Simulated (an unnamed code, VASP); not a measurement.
## LuTi3F: VASP beside the unnamed code

```
CELL_PARAMETERS angstrom
4.40207 0.00000 0.00000
0.00000 4.40207 0.00000
0.00000 0.00000 4.40207
ATOMIC_POSITIONS crystal
Lu 0.50000 0.50000 0.50000
Ti 0.50000 0.00000 0.00000
Ti 0.00000 0.50000 0.00000
Ti 0.00000 0.00000 0.50000
F 0.00000 0.00000 0.00000
```

Alike in both runs: functional PBE; k mesh 8 × 8 × 8; occupations gaussian, width 0.1 eV; no spin polarisation.

The unnamed code relaxed the structure, and its values are those at the end. VASP's run is a single point on that final structure, the one shown.

```csv
,VASP,unnamed code
version,VASP 6.6.1,unnamed code
potentials or method,"VASP PAW PBE potentials, release 64 (Lu, Ti_sv, F)","scalar-relativistic, plane waves, PAW"
plane-wave cutoff (eV),520,420
valence electrons in the cell,68,68
```

```tsv
	VASP	unnamed code	unnamed code less VASP
gap on the k mesh at the Fermi level (eV)	none	none	-
pressure (GPa)	0.3	0.0	-0.24
```

A gap of «none» marks a metal or a gap that the smearing closes. With one functional, cell and mesh, what is left measures potentials, basis and numerics.

Neither program's run includes spin-orbit coupling.

Cost of the runs:

- unnamed code: 41 s of wall time on 1 thread of an Intel Xeon Platinum 8375C (Ice Lake), started by `dft run input.yaml --threads 1 --pin off --max-ram 2560MiB --backend cpu --events-out ev --progress --plain --runs-dir out`.

Each time is that of a single run on a shared host, so it is rough. The unnamed code's time covers its whole relaxation, of 3 steps. The unnamed code was a development build.
